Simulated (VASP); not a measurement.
## C21O: single point with PBE+D3(BJ)

System: C21O, a slab with vacuum.

```
C O
1.0
     5.03042    0.00000    0.00000
     0.00000    3.55705    0.00000
     0.00000    0.00000   23.42514
C O
21 1
Cartesian
  1.2576 0.0000 4.0000
  3.7728 0.0000 4.0000
  0.0000 0.8893 4.0000
  2.5152 0.8893 4.0000
  0.0000 1.7785 5.2576
  2.5152 1.7785 5.2576
  1.2576 2.6678 5.2576
  3.7728 2.6678 5.2576
  1.2576 0.0085 6.5119
  3.7728 0.0085 6.5119
  0.0000 0.8808 6.5119
  2.5152 0.8808 6.5119
  0.0000 1.8122 7.8044
  2.5152 1.8122 7.8044
  1.2576 2.6341 7.8044
  3.7728 2.6341 7.8044
  1.2576 0.1020 8.8751
  3.7728 0.1020 8.8751
  0.0000 0.7873 8.8751
  2.5152 0.7873 8.8751
  1.2576 0.1020 13.4251
  1.2576 0.1020 12.2751
```

```yaml
Program: VASP 6.6.1
Task: single point
Functional: PBE
Dispersion: D3(BJ)
Potentials_or_basis: VASP PAW PBE potentials, release 64 (C, O)
Cutoff: 520 eV
k_mesh: 5 × 8 × 1
Occupations: gaussian, width 0.05 eV
Spin: no spin polarisation
```

| Property | Result |
| --- | --- |
| Largest force | 4.363 eV/Å |
| Band gap on the k mesh | zero (bands 45 and 46 overlap by 0.03 eV) |
| Dispersion energy per atom | -0.141 eV |

Forces in eV/Å, atoms in the order of the input:
```
C    0.000  4.257  0.938
C    0.000  4.260  0.941
C   -0.001 -4.260  0.939
C    0.001 -4.260  0.939
C    0.000  1.061 -0.981
C    0.000  1.061 -0.981
C    0.000 -1.063 -0.978
C    0.000 -1.062 -0.984
C    0.000 -0.012  0.005
C    0.000 -0.014  0.016
C    0.000  0.014  0.010
C    0.000  0.014  0.010
C    0.005  0.000 -0.012
C   -0.005  0.000 -0.012
C    0.000 -0.001  0.000
C    0.000 -0.009 -0.013
C    0.000  0.004 -0.002
C    0.000 -0.005  0.061
C    0.002  0.003  0.051
C   -0.002  0.003  0.051
C    0.000  0.010 -0.731
O    0.000 -0.003  0.734
```

Levels at points of the mesh, in eV from the Fermi level:
| k point | band 41 | band 42 | band 43 | band 44 | band 45 | band 46 | band 47 | band 48 | band 49 | band 50 |
| --- | --- | --- | --- | --- | --- | --- | --- | --- | --- | --- |
| (0.00, 0.00, 0.00) | -1.36 | -0.81 | -0.71 | -0.71 | -0.04 | -0.04 | 0.13 | 1.51 | 3.01 | 3.35 |
| (0.00, 0.50, 0.00) | -2.57 | -0.55 | -0.36 | -0.16 | -0.16 | 0.14 | 0.64 | 0.65 | 1.01 | 2.38 |

Run time: 30 min on 1 thread of AMD EPYC 7R13, on a shared host, peak memory 0.6 GiB.
